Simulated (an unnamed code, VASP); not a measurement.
**LiNbO2: VASP beside the unnamed code**

File POSCAR:

```
LiNbO2
1.0
    2.9202910576      0.0000000000      0.0000000000
   -1.4601455288      2.5290462423      0.0000000000
    0.0000000000      0.0000000000     10.5319117404
Li Nb O
2 2 4
Direct
    0.0000000000      0.0000000000      0.5000000000
    0.0000000000      0.0000000000      0.0000000000
    0.6666666667      0.3333333333      0.2500000000
    0.3333333333      0.6666666667      0.7500000000
    0.3333333333      0.6666666667      0.1238098236
    0.3333333333      0.6666666667      0.3761901764
    0.6666666667      0.3333333333      0.6238098236
    0.6666666667      0.3333333333      0.8761901764
```

INCAR.step1

```
SYSTEM = LiNbO2
ALGO     = Normal         ! electronic algorithm
EDIFF    = 1E-4           ! SCF threshold, eV
ENCUT    = 520            ! plane-wave cutoff, eV
GGA      = PE             ! functional
ISMEAR   = 0              ! smearing method
LASPH    = .True.         ! aspherical terms in the spheres
LCHARG   = .False.        ! write CHGCAR
LREAL    = .False.        ! projectors in reciprocal space
LWAVE    = .True.         ! write WAVECAR
NBANDS   = 38             ! bands
NELM     = 80             ! most SCF steps
PREC     = Accurate       ! precision mode
SIGMA    = 0.02           ! smearing width, eV
```

INCAR.step2

```
SYSTEM = LiNbO2
ALGO     = Normal         ! electronic algorithm
EDIFF    = 1E-6           ! SCF threshold, eV
ENCUT    = 520            ! plane-wave cutoff, eV
ISIF     = 2              ! what is computed and relaxed
ISMEAR   = 0              ! smearing method
ISTART   = 1            
LASPH    = .True.         ! aspherical terms in the spheres
LCHARG   = .False.        ! write CHGCAR
LMIXTAU  = .True.       
LREAL    = .False.        ! projectors in reciprocal space
LWAVE    = .False.        ! write WAVECAR
METAGGA  = R2SCAN         ! meta-GGA
NBANDS   = 38             ! bands
NELM     = 80             ! most SCF steps
PREC     = Accurate       ! precision mode
SIGMA    = 0.02           ! smearing width, eV
```

File KPOINTS:

```
k-points
0
Gamma
  12 12 4
  0 0 0
```

Input for the unnamed code:

```yaml
crystal:
  lattice:
    - [2.9202910576, 0.0, 0.0]
    - [-1.4601455288, 2.5290462423, 0.0]
    - [0.0, 0.0, 10.5319117404]
  atoms:
    - { symbol: Li, position: [0.0, 0.0, 0.5] }
    - { symbol: Li, position: [0.0, 0.0, 0.0] }
    - { symbol: Nb, position: [0.6666666667, 0.3333333333, 0.25] }
    - { symbol: Nb, position: [0.3333333333, 0.6666666667, 0.75] }
    - { symbol: O, position: [0.3333333333, 0.6666666667, 0.1238098236] }
    - { symbol: O, position: [0.3333333333, 0.6666666667, 0.3761901764] }
    - { symbol: O, position: [0.6666666667, 0.3333333333, 0.6238098236] }
    - { symbol: O, position: [0.6666666667, 0.3333333333, 0.8761901764] }
basis:
  ecutwfc: 500
kpoints:
  mp_grid: { grid: [12, 12, 4] }
  band_path:
    path:
      - [[0.0, 0.0, 0.0], [0.5, 0.0, 0.0], [0.33333333, 0.33333333, 0.0], [0.0, 0.0, 0.0], [0.0, 0.0, 0.5], [0.5, 0.0, 0.5], [0.33333333, 0.33333333, 0.5], [0.0, 0.0, 0.5]]
      - [[0.5, 0.0, 0.5], [0.5, 0.0, 0.0]]
      - [[0.33333333, 0.33333333, 0.5], [0.33333333, 0.33333333, 0.0]]
    npoints: 14
hamiltonian:
  xc: r2scan
scf:
  occupations: { method: gaussian, width: 0.02 }
  n_extra_bands: 20
output:
  forces: true
  stress: true
  eigenvalues: true
  populations: true
  dos: { projected: true, de: 0.02, nscf_kmesh: { grid: [18, 18, 6] } }
  bader: true
  write_density: true
  write_potential: true
  elf: true
  volumetric_format: npy
```

Alike in both runs: task single point; functional r2SCAN; k mesh 12 × 12 × 4; occupations gaussian, width 0.02 eV; no spin polarisation.

|  | VASP | unnamed code |
| --- | --- | --- |
| version | VASP 6.6.1 | unnamed code |
| potentials or method | VASP PAW PBE potentials, release 64 (Li_sv, Nb_sv, O), cutoff 520 eV | scalar-relativistic, plane waves, PAW |
| valence electrons in the cell | 56 | 56 |

VASP gave:

| Quantity | Value |
| --- | --- |
| gap on the k mesh at the Fermi level (eV) | 1.81 |
| least direct gap on the mesh (eV) | 1.81 |
| rms of the force components (eV/Å) | 0.042 |

Q: Which values does the unnamed code return?

A: gap on the k mesh at the Fermi level (eV): 1.81; least direct gap on the mesh (eV): 1.81; rms of the force components (eV/Å): 0.057.

VASP's potentials were made for PBE, not for r2SCAN. Atom by atom the forces differ by 0.015 eV/Å (rms over components).

Noted on VASP's run: the cutoff is short for stress, so the pressure is rough.

Run times:

|  | VASP | unnamed code |
| --- | --- | --- |
| wall time | not given | 48 s |
| run on | 1 core | 1 thread |
| processor | Intel Xeon 6975P-C | AMD EPYC 9R45 (Zen 5) |
| launch command | `mpirun -np 1 vasp_std > vasp.out` | `dft run input.yaml --threads 1 --pin off --max-ram 2560MiB --backend cpu --events-out ev --progress --plain --runs-dir out` |

Each time is that of a single run on a shared host, so it is rough. A run may also have computed things that aren't shown. The unnamed code was a development build.
